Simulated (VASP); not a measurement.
Write the native input for VASP 6.6.1 that does the following.

- Task: electric field gradients
- Functional: r2SCAN
- Potentials or basis: VASP PAW PBE potentials, release 64 (Cd, Pt, C, N)
- Cutoff: 520 eV
- k mesh: 5 × 5 × 5
- Occupations: fermi-dirac, width 0.05 eV
- Spin: no spin polarisation
- Dipole correction: no
- Further INCAR settings: ALGO = Normal; EDIFF = 1e-08; NBANDS = 51

Crystal: CdPtC6N6.

```
Cd Pt C N
1.0
     0.00000    5.47105    5.47105
     5.47105    0.00000    5.47105
     5.47105    5.47105    0.00000
Cd Pt C N
1 1 6 6
Direct
  0.50000 0.50000 0.50000
  0.00000 0.00000 0.00000
  0.81669 0.18331 0.18331
  0.18331 0.81669 0.18331
  0.18331 0.81669 0.81669
  0.81669 0.18331 0.81669
  0.18331 0.18331 0.81669
  0.81669 0.81669 0.18331
  0.71093 0.28907 0.28907
  0.28907 0.71093 0.28907
  0.28907 0.71093 0.71093
  0.71093 0.28907 0.71093
  0.28907 0.28907 0.71093
  0.71093 0.71093 0.28907
```

The input as run:

POSCAR

```
CdPtC6N6
1.0
    0.0000000000      5.4710500000      5.4710500000
    5.4710500000      0.0000000000      5.4710500000
    5.4710500000      5.4710500000      0.0000000000
Cd Pt C N
1 1 6 6
Direct
    0.5000000000      0.5000000000      0.5000000000
    0.0000000000      0.0000000000      0.0000000000
    0.8166919362      0.1833080638      0.1833080638
    0.1833080638      0.8166919362      0.1833080638
    0.1833080638      0.8166919362      0.8166919362
    0.8166919362      0.1833080638      0.8166919362
    0.1833080638      0.1833080638      0.8166919362
    0.8166919362      0.8166919362      0.1833080638
    0.7109325835      0.2890674165      0.2890674165
    0.2890674165      0.7109325835      0.2890674165
    0.2890674165      0.7109325835      0.7109325835
    0.7109325835      0.2890674165      0.7109325835
    0.2890674165      0.2890674165      0.7109325835
    0.7109325835      0.7109325835      0.2890674165
```

INCAR.step1

```
ALGO     = Normal         # electronic algorithm
EDIFF    = 1E-4           # SCF threshold, eV
ENCUT    = 520            # plane-wave cutoff, eV
GGA      = PE             # functional
ISMEAR   = -1             # smearing method
LASPH    = True           # aspherical terms in the spheres
LCHARG   = False          # write CHGCAR
LREAL    = False          # projectors in reciprocal space
LWAVE    = True           # write WAVECAR
NBANDS   = 51             # bands
NELM     = 100            # most SCF steps
PREC     = Accurate       # precision mode
SIGMA    = 0.05           # smearing width, eV
```

INCAR.step2

```
ALGO     = Normal         # electronic algorithm
EDIFF    = 1E-8           # SCF threshold, eV
ENCUT    = 520            # plane-wave cutoff, eV
ISIF     = 2              # what is computed and relaxed
ISMEAR   = -1             # smearing method
ISTART   = 1            
LASPH    = True           # aspherical terms in the spheres
LCHARG   = False          # write CHGCAR
LEFG     = True         
LMIXTAU  = True         
LREAL    = False          # projectors in reciprocal space
LWAVE    = False          # write WAVECAR
METAGGA  = R2SCAN         # meta-GGA
NBANDS   = 51             # bands
NELM     = 100            # most SCF steps
PREC     = Accurate       # precision mode
SIGMA    = 0.05           # smearing width, eV
```

KPOINTS

```
k-points
0
Gamma
  5 5 5
```

Potentials or basis: VASP PAW PBE potentials, release 64 (Cd, Pt, C, N).

Run with:

```sh
$ cat potpaw_PBE.64/Cd/POTCAR potpaw_PBE.64/Pt/POTCAR potpaw_PBE.64/C/POTCAR potpaw_PBE.64/N/POTCAR > POTCAR
$ cp INCAR.step1 INCAR
$ mpirun -np 1 vasp_std > vasp.out
$ cp INCAR.step2 INCAR
$ mpirun -np 1 vasp_std > vasp.out
```

Results of the run:

- Pressure: 0.4 GPa
- Largest force: 0.262 eV/Å
- Band gap on the k mesh: 5.70 eV (least direct gap 5.84 eV)
- Largest electric field gradient by atom: Cd +0.0; Pt -0.0; C -55.5; N -73.4 V/Å²

Caveat: without QUAD_EFG the Cq values of the log hold for a quadrupole moment of 1 mb, not for the nuclei; the PAW data sets were made with another functional, which shifts forces and pressure a little; spin-orbit coupling is left out, which moves the levels of the heavy elements; an odd mesh through Γ misses points on the zone boundary, where band edges can lie.

Wall time 22 min on 1 thread of Intel Xeon 8481C (shared host), peak memory 0.67 GiB.
